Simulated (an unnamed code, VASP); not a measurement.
# NaF in VASP and in the unnamed code

```xyz
2
Lattice="0.0116 2.3209 2.3209 2.3209 0.0116 2.3209 2.3209 2.3209 0.0116" Properties=species:S:1:pos:R:3 pbc="T T T"
Na    0.0000    0.0000    0.0000
F     2.3267    2.3267    2.3267
```

Change from the starting cell: equal xy, yz and zx engineering shears of +0.5 %.

Alike in both runs: task relaxation of the atoms; functional PBEsol; k mesh 10 × 10 × 10; no spin polarisation.

```csv
,VASP,unnamed code
version,VASP 6.6.1,unnamed code
potentials or method,"VASP PAW PBE potentials, release 64 (Na_pv, F), cutoff 520 eV","all-electron LAPW, scalar-relativistic"
occupations,"gaussian, width 0.01 eV",fixed
```

The unnamed code gave:

| Item | Value |
| --- | --- |
| gap on the k mesh at the Fermi level, each at its own relaxed structure (eV) | 6.18 |

Task: Which values does VASP return?

Result: gap on the k mesh at the Fermi level, each at its own relaxed structure (eV): 6.17.

VASP's potentials were made for PBE, not for PBEsol. The unnamed code ran all-electron here, and VASP with PAW potentials.

Noted on VASP's run: the relaxation stopped at its first step, so nothing moved.

Cost of the runs:

|  | VASP | unnamed code |
| --- | --- | --- |
| wall time | not given | 9.7 s |
| run on | 1 core | 1 thread |
| processor | Intel Xeon 8481C | Intel Xeon 6975P-C (Granite Rapids) |
| launch command | `mpirun -np 1 vasp_std > vasp.out` | `dft run input.yaml --threads 1 --pin off --max-ram 3072MiB --backend cpu --events-out ev --progress --plain --runs-dir out` |

Each run was timed once on a shared host, so it is rough. The unnamed code's time covers its whole relaxation. The unnamed code was a development build.
